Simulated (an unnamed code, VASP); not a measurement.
## One calculation of SrTiO3, two programs

```
Sr Ti O
1.0
     3.93642    0.00000    0.00000
     0.00000    3.93642    0.00000
     0.00000    0.00000    3.93642
Sr Ti O
1 1 3
Direct
  0.00000 0.00000 0.00000
  0.50000 0.50000 0.50000
  0.50000 0.50000 0.00000
  0.50000 0.00000 0.50000
  0.00000 0.50000 0.50000
```

Alike in both runs: task single point; functional PBE; k mesh 4 × 4 × 4; occupations gaussian, width 0.1 eV; no spin polarisation.

|  | VASP | unnamed code |
| --- | --- | --- |
| version | VASP 6.6.1 | unnamed code |
| potentials or method | VASP PAW PBE potentials, release 64 (Sr_sv, Ti_sv, O) | scalar-relativistic, plane waves, PAW |
| plane-wave cutoff (eV) | 600 | 420 |
| valence electrons in the cell | 40 | 40 |

```csv
,VASP,unnamed code,unnamed code less VASP
gap on the k mesh at the Fermi level (eV),1.79,1.82,+0.030
least direct gap on the mesh (eV),2.16,2.18,+0.020
pressure (GPa),0.5,0.0,-0.43
```

With one functional, cell and mesh, what is left measures potentials, basis and numerics.

How long it took:

|  | VASP | unnamed code |
| --- | --- | --- |
| wall time | not given | 0.41 s |
| run on | 1 core | 4 threads |
| processor | virtual AMD Turin | Intel Xeon Platinum 8488C (Sapphire Rapids) |
| launch command | `mpirun -np 1 vasp_std > vasp.out` | `dft run input.yaml --threads 4 --pin off --max-ram 10240MiB --backend cpu --events-out ev --progress --plain --runs-dir out` |

Each time is that of a single run on a host shared with other jobs, which can slow it. A time includes anything else that the run computed. The unnamed code was a development build. These times show the scale of the cost.
